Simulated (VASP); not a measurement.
Wanted: the native input for a VASP 6.6.1 run.

| Item | Value |
| --- | --- |
| Task | single point |
| Functional | PBE |
| Potentials or basis | VASP PAW PBE potentials, release 64 (Al, Hg) |
| Cutoff | 500 eV |
| k mesh | 4 × 4 × 4 |
| Occupations | gaussian, width 0.1 eV |
| Spin | no spin polarisation |
| Dipole correction | no |
| Further INCAR settings | ALGO = Normal; EDIFF = 1e-06; NBANDS = 46 |

The structure of AlHg6 lies in POSCAR:

```
AlHg6
1.0
    5.8836185300      0.0000000000      0.0000000000
    0.0000000000      5.8836185300      0.0000000000
    0.0000000000      0.0000000000      5.8836185300
Al Hg
1 6
Direct
    0.0000000000      0.0000000000      0.0000000000
    0.2099999900      0.5000000000      0.5000000000
    0.5000000000      0.2099999900      0.5000000000
    0.7900000100      0.5000000000      0.5000000000
    0.5000000000      0.7900000100      0.5000000000
    0.5000000000      0.5000000000      0.2099999900
    0.5000000000      0.5000000000      0.7900000100
```

The cell was generated, and may not be a known phase.

One way to write it, as run:

INCAR

```
ALGO = Normal
EDIFF = 1E-6
ENCUT = 500
GGA = PE
GGA_COMPAT = F
ISIF = 2
ISMEAR = 0
LASPH = T
LCHARG = F
LREAL = F
LWAVE = F
NBANDS = 46
NELM = 120
PREC = Accurate
SIGMA = 0.1
```

KPOINTS

```
k-points
0
Gamma
  4 4 4
```

Potentials or basis: VASP PAW PBE potentials, release 64 (Al, Hg).

Run with:

```bash
$ cat potpaw_PBE.64/Al/POTCAR potpaw_PBE.64/Hg/POTCAR > POTCAR
$ mpirun -np 1 vasp_std > vasp.out
```

Results of the run:

| Property | Result |
| --- | --- |
| Pressure | 46.4 GPa |
| Largest force | 12.934 eV/Å |
| Band gap on the k mesh | zero (an odd number of electrons rules out a gap without spin polarisation) |

Caveat: the cell stands under pressure; spin-orbit coupling is left out, which moves the levels of the heavy elements; forces of over 1 eV/Å act on the atoms, so gaps and moduli don't describe the material at rest.

Run time: 3.2 min on 1 thread of Intel Xeon 8259CL, on a shared host, peak memory 0.34 GiB.
